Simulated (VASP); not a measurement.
A run of VASP 6.6.1:

The input INCAR:

```
PREC = Accurate
ENCUT = 520
EDIFF = 1E-6
ISMEAR = 0
SIGMA = 0.15
LREAL = F
LASPH = T
NELM = 60
ALGO = Normal
ISIF = 2
LWAVE = F
LCHARG = T
GGA = PS
LELF = T
LVHAR = T
NBANDS = 26
```

KPOINTS

```
Automatic mesh
0
Gamma
  10 10 10
```

File POSCAR:

```
Si
1.0
   -3.2019835702      3.2019835702      3.2801119694
    3.2019835702     -3.2019835702      3.2801119694
    3.2019835702      3.2019835702     -3.2801119694
Si
8
Direct
    0.2047947401      0.2047947401      0.2047947401
    0.5000000000      0.0000000000      0.2952052599
    0.2952052599      0.5000000000      0.0000000000
    0.0000000000      0.2952052599      0.5000000000
    0.7952052599      0.7952052599      0.7952052599
    0.5000000000      0.0000000000      0.7047947401
    0.7047947401      0.5000000000      0.0000000000
    0.0000000000      0.7047947401      0.5000000000
```

Potentials or basis: VASP PAW PBE potentials, release 64 (Si).

Run with:

```console
$ cat potpaw_PBE.64/Si/POTCAR > POTCAR
$ mpirun -np 1 vasp_std > vasp.out
```

Hardware: 1 thread of Intel Xeon 8259CL, on a shared host.

Estimate the wall time of this run.

Wall time 14 min on 1 thread of Intel Xeon 8259CL (shared host), peak memory 0.53 GiB. Counts: scf iterations 13, k points 171.
